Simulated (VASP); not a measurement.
Set up this calculation in VASP 6.6.1, as the native input.

```
Task                   : single point
Functional             : PBE
Potentials or basis    : VASP PAW PBE potentials, release 64 (Cs_sv, N)
Cutoff                 : 600 eV
k mesh                 : 3 × 3 × 3
Occupations            : gaussian, width 0.15 eV
Spin                   : no spin polarisation
Dipole correction      : no
Further INCAR settings : ALGO = Normal; EDIFF = 1e-06; NBANDS = 24
```

The structure of Cs3N lies in POSCAR:

```
Cs3N
1.0
   -3.5418518100      3.5418518100      3.5418518100
    3.5418518100     -3.5418518100      3.5418518100
    3.5418518100      3.5418518100     -3.5418518100
Cs N
3 1
Direct
    0.0000000000      0.5000000000      0.5000000000
    0.5000000000      0.0000000000      0.5000000000
    0.5000000000      0.5000000000      0.0000000000
    0.0000000000      0.0000000000      0.0000000000
```

The cell was generated, and may not be a known phase.

The input as run:

INCAR

```
PREC = Accurate
ENCUT = 600
EDIFF = 1E-6
ISMEAR = 0
SIGMA = 0.15
LREAL = False
LASPH = True
NELM = 120
ALGO = Normal
ISIF = 2
LWAVE = False
LCHARG = False
GGA = PE
NBANDS = 24
GGA_COMPAT = False
```

KPOINTS

```
Automatic mesh
0
Gamma
  3 3 3
```

Potentials or basis: VASP PAW PBE potentials, release 64 (Cs_sv, N).

Run with:

```bash
$ cat potpaw_PBE.64/Cs_sv/POTCAR potpaw_PBE.64/N/POTCAR > POTCAR
$ mpirun -np 1 vasp_std > vasp.out
```

Results of the run:

```json
{"Pressure": "0.0 GPa", "Band gap on the k mesh": "zero (filled and empty bands touch)"}
```

Caveat: the k points lie up to 0.42 Å⁻¹ apart; semilocal functionals underestimate gaps, and a narrow one can read as zero; spin-orbit coupling is left out, which moves the levels of the heavy elements.

Wall time 66 s on 1 thread of Intel Xeon 8259CL, on a shared host, peak memory 0.34 GiB.
